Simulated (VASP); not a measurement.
# InP (F-43m) in VASP: further runs

Runs on InP. Level: PBE. Tasks: single point, relaxation of cell and atoms.

Everything below comes from runs of VASP 6.6.1. Logs are shortened: lines on timing, memory, paths and dates and some standing lists are left out, and cuts for length are marked.

### Step 1. The cell of the first run

It takes space group F-43m (No. 216, cubic). Conventional cell: a = 5.960 Å, b = 5.960 Å, c = 5.960 Å, α = 90.00°, β = 90.00°, γ = 90.00°. In (site symmetry -43m) has 4 P at 2.58 Å within 3.4 Å. Within 3.4 Å of P (site symmetry -43m) lie 4 In at 2.58 Å.

### Step 2. Single point, PBE

Input file INCAR:

```
PREC     = Accurate       # precision mode
ENCUT    = 500            # plane-wave cutoff, eV
EDIFF    = 1E-6           # SCF threshold, eV
ISMEAR   = 0              # smearing method
SIGMA    = 0.02           # smearing width, eV
LREAL    = False          # projectors in reciprocal space
LASPH    = True           # aspherical terms in the spheres
NELM     = 120            # most SCF steps
ALGO     = Normal         # electronic algorithm
ISIF     = 2              # what is computed and relaxed
LWAVE    = False          # write WAVECAR
LCHARG   = False          # write CHGCAR
GGA      = PE             # functional
NBANDS   = 16             # bands
GGA_COMPAT= False
```

Input file KPOINTS:

```
regular mesh
0
Gamma
  10 10 10
```

Input file POSCAR:

```
InP
1.0
    0.0000000000      2.9799752769      2.9799752769
    2.9799752769      0.0000000000      2.9799752769
    2.9799752769      2.9799752769      0.0000000000
In P
1 1
Direct
    0.0000000000      0.0000000000      0.0000000000
    0.2500000000      0.2500000000      0.2500000000
```

Potentials or basis: VASP PAW PBE potentials, release 64 (In_d, P).

Run with:

```
$ cat potpaw_PBE.64/In_d/POTCAR potpaw_PBE.64/P/POTCAR > POTCAR
$ mpirun -np 1 vasp_std > vasp.out
```

OUTCAR:

```text
PREC = Accurate
   ENCUT = 500
   EDIFF = 1E-6
   ISMEAR = 0
   LREAL = False
   LASPH = True
   NELM = 120
   ISIF = 2
   GGA = PE

 ion  position               nearest neighbor table
   1  0.000  0.000  0.000-   2 2.58   2 2.58   2 2.58   2 2.58
   2  0.250  0.250  0.250-   1 2.58   1 2.58   1 2.58   1 2.58

  LATTYP: Found a face centered cubic cell.
 ALAT       =     5.9599505538

  Lattice vectors:

 A1 = (   0.0000000000,   2.9799752769,   2.9799752769)
 A2 = (   2.9799752769,   0.0000000000,   2.9799752769)
 A3 = (   2.9799752769,   2.9799752769,   0.0000000000)

Analysis of symmetry for initial positions (statically):
=====================================================================
 Subroutine PRICEL returns:
 Original cell was already a primitive cell.

 Routine SETGRP: Setting up the symmetry group for a
 face centered cubic supercell.

 Subroutine GETGRP returns: Found 24 space group operations
 (whereof 24 operations were pure point group operations)
 out of a pool of 48 trial point group operations.

The static configuration has the point symmetry T_d .

Analysis of symmetry for dynamics (positions and initial velocities):
=====================================================================
 Subroutine PRICEL returns:
 Original cell was already a primitive cell.

 Routine SETGRP: Setting up the symmetry group for a
 face centered cubic supercell.

 Subroutine GETGRP returns: Found 24 space group operations
 (whereof 24 operations were pure point group operations)
 out of a pool of 48 trial point group operations.

The dynamic configuration has the point symmetry T_d .

 Subroutine INISYM returns: Found 24 space group operations
 (whereof 24 operations are pure point group operations),
 and found     1 'primitive' translations

----------------------------------------------------------------------------------------

                                     Primitive cell

  volume of cell :      52.9259

  direct lattice vectors                    reciprocal lattice vectors
     0.000000000  2.979975277  2.979975277    -0.167786627  0.167786627  0.167786627
     2.979975277  0.000000000  2.979975277     0.167786627 -0.167786627  0.167786627
     2.979975277  2.979975277  0.000000000     0.167786627  0.167786627 -0.167786627

  length of vectors
     4.214321452  4.214321452  4.214321452     0.290614963  0.290614963  0.290614963

  position of ions in fractional coordinates (direct lattice)
     0.000000000  0.000000000  0.000000000
     0.250000000  0.250000000  0.250000000

  ion indices of the primitive-cell ions
   primitive index   ion index
                 1           1
                 2           2

----------------------------------------------------------------------------------------

 KPOINTS: regular mesh

Automatic generation of k-mesh.
 Grid dimensions read from file:
 generate k-points for:   10   10   10

 Generating k-lattice:

  Cartesian coordinates                     Fractional coordinates (reciprocal lattice)
    -0.016778663  0.016778663  0.016778663     0.100000000  0.000000000  0.000000000
     0.016778663 -0.016778663  0.016778663     0.000000000  0.100000000  0.000000000
     0.016778663  0.016778663 -0.016778663     0.000000000  0.000000000  0.100000000

  Length of vectors
     0.029061496  0.029061496  0.029061496

  Shift w.r.t. Gamma in fractional coordinates (k-lattice)
     0.000000000  0.000000000  0.000000000

 Subroutine IBZKPT returns following result:
 ===========================================

 Found     47 irreducible k-points:

 Following reciprocal coordinates:
            Coordinates               Weight
  0.000000  0.000000  0.000000      1.000000
  0.100000  0.000000  0.000000      8.000000
  0.200000  0.000000  0.000000      8.000000
  0.300000  0.000000  0.000000      8.000000
  0.400000  0.000000  0.000000      8.000000
  0.500000  0.000000  0.000000      4.000000
[... 16 lines left out ...]
  0.300000  0.300000  0.000000      6.000000
  0.400000  0.300000  0.000000     24.000000
 [... further k-points ...]
   k-points           NKPTS =     47   k-points in BZ     NKDIM =     47   number of bands    NBANDS=     16
   number of dos      NEDOS =    301   number of ions     NIONS =      2
   total plane-waves  NPLWV =  32768
   dimension x,y,z NGX =    32 NGY =   32 NGZ =   32
   dimension x,y,z NGXF=    64 NGYF=   64 NGZF=   64
   ions per type =               1   1
   NGX,Y,Z   is equivalent  to a cutoff of  12.62, 12.62, 12.62 a.u.
   NGXF,Y,Z  is equivalent  to a cutoff of  25.25, 25.25, 25.25 a.u.
 SYSTEM =  unknown system
   PREC   = accura    normal or accurate (medium, high low for compatibility)
   ISTART =      0    job   : 0-new  1-cont  2-samecut
   ICHARG =      2    charge: 1-file 2-atom 10-const
   ISPIN  =      1    spin polarized calculation?
   LNONCOLLINEAR =      F non collinear calculations
   LSORBIT =      F    spin-orbit coupling
   LASPH  =      T    aspherical Exc in radial PAW
   ENCUT  =  500.0 eV  36.75 Ry    6.06 a.u.   7.68  7.68  7.68*2*pi/ulx,y,z
   NELM   =    120;   NELMIN=  2; NELMDL= -5     # of ELM steps
   EDIFF  = 0.1E-05   stopping-criterion for ELM
   LREAL  =      F    real-space projection
   EDIFFG = 0.1E-04   stopping-criterion for IOM
   NSW    =      0    number of steps for IOM
   IBRION =     -1    ionic relax: 0-MD 1-quasi-New 2-CG
   NFREE  =      0    steps in history (QN), initial steepest desc. (CG)
   ISIF   =      2    stress and relaxation
   ISYM   =      2    0-nonsym 1-usesym 2-fastsym
   POTIM  = 0.5000    time-step for ionic-motion
   TEBEG  =    0.0;   TEEND  =   0.0 temperature during run
   PSTRESS=    0.0 pullay stress
   NELECT =      18.0000    total number of electrons
   NUPDOWN=      -1.0000    fix difference up-down
   EMIN   =  10.00;   EMAX   =-10.00  energy-range for DOS
   EFERMI =   0.00;   METHOD = LEGACY
   ISMEAR =     0;   SIGMA  =   0.02  broadening in eV -4-tet -1-fermi 0-gaus
   EFERMI_NEDOS =   21; number of points for ismear=-14 and -15
   IALGO  =     38    algorithm
   IMIX   =      4    mixing-type and parameters
     AMIX     =   0.40;   BMIX     =  1.00
     AMIX_MAG =   1.60;   BMIX_MAG =  1.00
  volume/ion in A,a.u.               =      26.46       178.58
  Fermi-wavevector in a.u.,A,eV,Ry     =   1.142728  2.159443 17.766870  1.305828
  Thomas-Fermi vector in A             =   2.279425
   LORBIT       =      0    0 simple, 1 ext, 2 COOP (PROOUT), +10 PAW based schemes
   GGA     = PE    functional components
   LHFCALC =     F    Hartree Fock is set to
   AEXX    =    0.0000 exact exchange contribution
   IVDW    =     0    specifies the selected vdW correction
   LEPSILON=     F    determine dielectric tensor
   LRPA    =     F    only Hartree local field effects (RPA)
 non-spin polarized calculation
 Gauss-broadening in eV      SIGMA  =   0.02
  energy-cutoff  :      500.00
  volume of cell :       52.93
 maximum number of plane-waves:      1363
   NGX = 15   NGY = 15   NGZ = 15

 number of electron      18.0000005 magnetization

 Free energy of the ion-electron system (eV)
  ---------------------------------------------------
  ext. energy  EPLUGINS =         0.00000000
  ---------------------------------------------------
  free energy    TOTEN  =        -8.40804469 eV

  energy without entropy =       -8.40804469  energy(sigma->0) =       -8.40804469

 E-fermi :   4.8019     XC(G=0):  -9.0626

 val. band max:        4.6535664861   @ k =   0.0000   0.0000   0.0000
 cond. band min:       5.0916326913   @ k =   0.0000   0.0000   0.0000
 fundamental gap:      0.4380662052
 Fermi energy:         4.8019301639

 k-point     1 :       0.0000    0.0000    0.0000
  band No.  band energies     occupation
      1      -9.4404      2.00000
      2      -9.4404      2.00000
      3      -9.4404      2.00000
      4      -9.3119      2.00000
      5      -9.3119      2.00000
      6      -6.5316      2.00000
[... 8 lines left out ...]
     15      14.0225      0.00000
     16      14.0225      0.00000

 k-point     2 :       0.1000    0.0000    0.0000
  band No.  band energies     occupation
      1      -9.4503      2.00000
      2      -9.4363      2.00000
      3      -9.4363      2.00000
      4      -9.3119      2.00000
      5      -9.3119      2.00000
      6      -6.4257      2.00000
[... 8 lines left out ...]
     15      13.5593      0.00000
     16      13.5593      0.00000

 k-point     3 :       0.2000    0.0000    0.0000
  band No.  band energies     occupation
      1      -9.4755      2.00000
      2      -9.4263      2.00000
      3      -9.4263      2.00000
      4      -9.3109      2.00000
      5      -9.3109      2.00000
      6      -6.1219      2.00000
[... 8 lines left out ...]
     15      13.1572      0.00000
     16      13.9023      0.00000

 k-point     4 :       0.3000    0.0000    0.0000
  band No.  band energies     occupation
      1      -9.5054      2.00000
      2      -9.4159      2.00000
      3      -9.4159      2.00000
      4      -9.3076      2.00000
      5      -9.3076      2.00000
      6      -5.6698      2.00000
[... 8 lines left out ...]
     15      13.4261      0.00000
     16      13.5014      0.00000

 k-point     5 :       0.4000    0.0000    0.0000
  band No.  band energies     occupation
      1      -9.5287      2.00000
      2      -9.4095      2.00000
      3      -9.4095      2.00000
      4      -9.3029      2.00000
      5      -9.3029      2.00000
      6      -5.1956      2.00000
[... 8 lines left out ...]
     15      14.3480      0.00000
     16      14.3480      0.00000

 k-point     6 :       0.5000    0.0000    0.0000
  band No.  band energies     occupation
      1      -9.5375      2.00000
      2      -9.4076      2.00000
      3      -9.4076      2.00000
      4      -9.3005      2.00000
      5      -9.3005      2.00000
      6      -4.9679      2.00000
[... 8 lines left out ...]
     15      15.1736      0.00000
     16      15.1736      0.00000
[... 267 lines left out ...]
 k-point    21 :      -0.3000    0.2000    0.0000
  band No.  band energies     occupation
      1      -9.5340      2.00000
      2      -9.4023      2.00000
      3      -9.3969      2.00000
      4      -9.3113      2.00000
      5      -9.3066      2.00000
      6      -5.0643      2.00000
[... 8 lines left out ...]
     15      14.7181      0.00000
     16      15.9519      0.00000

 k-point    22 :      -0.2000    0.2000    0.0000
  band No.  band energies     occupation
      1      -9.5145      2.00000
      2      -9.4092      2.00000
      3      -9.4076      2.00000
      4      -9.3156      2.00000
      5      -9.3047      2.00000
      6      -5.5158      2.00000
[... 8 lines left out ...]
     15      14.7248      0.00000
     16      15.7328      0.00000

 k-point    23 :       0.3000    0.3000    0.0000
  band No.  band energies     occupation
      1      -9.5480      2.00000
      2      -9.3839      2.00000
      3      -9.3839      2.00000
      4      -9.3374      2.00000
      5      -9.2927      2.00000
      6      -5.3788      2.00000
[... 8 lines left out ...]
     15      14.7804      0.00000
     16      17.2388      0.00000

 k-point    24 :       0.4000    0.3000    0.0000
  band No.  band energies     occupation
      1      -9.5646      2.00000
      2      -9.3761      2.00000
      3      -9.3734      2.00000
      4      -9.3402      2.00000
      5      -9.2896      2.00000
      6      -4.9988      2.00000
[... 8 lines left out ...]
     15      15.1833      0.00000
     16      17.0887      0.00000

 [... further k-points ...]

------------------------ aborting loop because EDIFF is reached ----------------------------------------

  FORCE on cell =-STRESS in cart. coord.  units (eV):
  Direction    XX          YY          ZZ          XY          YZ          ZX
  --------------------------------------------------------------------------------------
  -------------------------------------------------------------------------------------
  Total       -0.0206088     -0.0206088     -0.0206088      0.0000000      0.0000000      0.0000000
  in kB       -0.6238724     -0.6238724     -0.6238724      0.0000000      0.0000000      0.0000000
  external PRESSURE =      -0.6238724 kB  Pullay stress =       0.0000000 kB

 VOLUME and BASIS-vectors are now :
 -----------------------------------------------------------------------------
  energy-cutoff  :      500.00
  volume of cell :       52.93
      direct lattice vectors                 reciprocal lattice vectors
     0.000000000  2.979975277  2.979975277    -0.167786627  0.167786627  0.167786627
     2.979975277  0.000000000  2.979975277     0.167786627 -0.167786627  0.167786627
     2.979975277  2.979975277  0.000000000     0.167786627  0.167786627 -0.167786627

 POSITION                                       TOTAL-FORCE (eV/Angst)
 -----------------------------------------------------------------------------------
      0.00000      0.00000      0.00000         0.000000     -0.000000     -0.000000
      1.48999      1.48999      1.48999        -0.000000      0.000000      0.000000
 -----------------------------------------------------------------------------------
    total drift:                               -0.000000     -0.000000     -0.000000

  FREE ENERGIE OF THE ION-ELECTRON SYSTEM (eV)
  ---------------------------------------------------
  free  energy   TOTEN  =        -8.4080446949 eV

  energy  without entropy=       -8.4080446949  energy(sigma->0) =       -8.40804469
```

It took 38 s on 1 thread of AMD EPYC (Zen 3), shared host; peak memory 0.16 GiB.

Results:

```yaml
Free_energy: -8.4080 eV
Pressure: -0.1 GPa
Band_gap_on_the_k_mesh: 0.44 eV
```

Caveat: semilocal functionals underestimate gaps, and a narrow one can read as zero; spin-orbit coupling is left out, which moves the levels of the heavy elements.

### Step 3. Relaxation of cell and atoms, PBE

Input file INCAR:

```
ALGO     = Normal         # electronic algorithm
EDIFF    = 1E-7           # SCF threshold, eV
EDIFFG   = -0.002         # ionic threshold
ENCUT    = 500            # plane-wave cutoff, eV
GGA      = PE             # functional
GGA_COMPAT= False        
IBRION   = 2              # ionic algorithm
ISIF     = 3              # what is computed and relaxed
ISMEAR   = 0              # smearing method
LASPH    = True           # aspherical terms in the spheres
LCHARG   = False          # write CHGCAR
LREAL    = False          # projectors in reciprocal space
LWAVE    = False          # write WAVECAR
NELM     = 120            # most SCF steps
NELMIN   = 4            
NSW      = 100            # ionic steps
PREC     = Accurate       # precision mode
SIGMA    = 0.02           # smearing width, eV
```

Input file KPOINTS:

```
k-points
0
Gamma
  10 10 10
```

POSCAR is that of step 2.

Potentials or basis: VASP PAW PBE potentials, release 64 (In_d, P).

Run with:

```
$ cat potpaw_PBE.64/In_d/POTCAR potpaw_PBE.64/P/POTCAR > POTCAR
$ mpirun -np 1 vasp_std > vasp.out
```

Run time: 43 s. Hardware: 1 thread of Intel Xeon 8481C, shared host; peak memory 0.2 GiB.

It converged, with:

```yaml
Free_energy: -8.4081 eV
Relaxed_volume: 26.44 Å³/atom
Relaxed_cell: a = 4.213 Å, b = 4.213 Å, c = 4.213 Å, α = 60.00°, β = 60.00°, γ = 60.00°
Space_group_after_relaxing_to_0.1_Å: F-43m (No. 216)
Energy_gained_by_relaxing: 0.0 meV/atom
Ionic_steps: 3
Pressure_after_relaxing: 0.0 GPa
Band_gap_on_the_k_mesh: 0.44 eV
```

Final structure:
```
In P
1.0
     0.00000    2.97895    2.97895
     2.97895    0.00000    2.97895
     2.97895    2.97895    0.00000
In P
1 1
Direct
  0.00000 0.00000 0.00000
  0.25000 0.25000 0.25000
```

Levels at points of the mesh, in eV from the valence-band top:
```csv
k point,band 5,band 6,band 7,band 8,band 9,band 10,band 11,band 12,band 13
"(0.00, 0.00, 0.00)",-13.97,-11.19,0.00,0.00,0.00,0.44,4.09,4.09,4.09
"(0.50, 0.00, 0.00)",-13.96,-9.62,-5.48,-0.90,-0.90,1.38,4.80,4.80,6.99
"(0.50, 0.50, 0.00)",-13.94,-9.03,-5.54,-2.16,-2.16,1.85,2.26,8.91,9.27
```

Caveat: semilocal functionals underestimate gaps, and a narrow one can read as zero; spin-orbit coupling is left out, which moves the levels of the heavy elements.

### Step 4. Single point, PBE

Input file INCAR:

```
PREC = Accurate ; ENCUT = 500
EDIFF = 1E-6 ; ISMEAR = 0
SIGMA = 0.02 ; LREAL = False
LASPH = True ; NELM = 120
ALGO = Normal ; ISIF = 2
LWAVE = False ; LCHARG = False
GGA = PE ; NBANDS = 16
GGA_COMPAT = False
```

Input file KPOINTS:

```
Automatic mesh
0
Gamma
  8 8 8
```

POSCAR is that of step 3.

Run with:

```
$ cat potpaw_PBE.64/In_d/POTCAR potpaw_PBE.64/P/POTCAR > POTCAR
$ mpirun -np 1 vasp_std > vasp.out
```

Run time: 16 s. Hardware: 1 thread of Intel Xeon 8481C, shared host; peak memory 0.18 GiB.

It converged, with:

* Free energy: -8.4062 eV
* Pressure: -0.1 GPa
* Band gap on the k mesh: 0.44 eV

Levels at points of the mesh, in eV from the valence-band top:
```csv
k point,band 7,band 8,band 9,band 10,band 11,band 12
"(0.00, 0.00, 0.00)",0.00,0.00,0.00,0.44,4.09,4.09
"(0.50, 0.00, 0.00)",-5.47,-0.90,-0.90,1.38,4.80,4.80
"(0.50, 0.50, 0.00)",-5.54,-2.16,-2.16,1.85,2.26,8.91
```

Caveat: semilocal functionals underestimate gaps, and a narrow one can read as zero; spin-orbit coupling is left out, which moves the levels of the heavy elements.

### Step 5. Summary

```tsv
task	cell	k mesh	gap on the mesh (eV)	pressure (GPa)
single point	as given	10 × 10 × 10	0.44	-0.1
relaxation of cell and atoms	relaxed	10 × 10 × 10	0.44	0.0
single point	as given	8 × 8 × 8	0.44	-0.1
```

Alike in all rows: level PBE; potentials or basis VASP PAW PBE potentials, release 64 (In_d, P); no spin polarisation; cutoff (eV) 500; smearing gaussian 0.02 eV.

Caveats: semilocal functionals underestimate gaps, and a narrow one can read as zero; spin-orbit coupling is left out, which moves the levels of the heavy elements.

Total energies depend on the potentials used, so only differences within one code and one set of settings carry meaning.
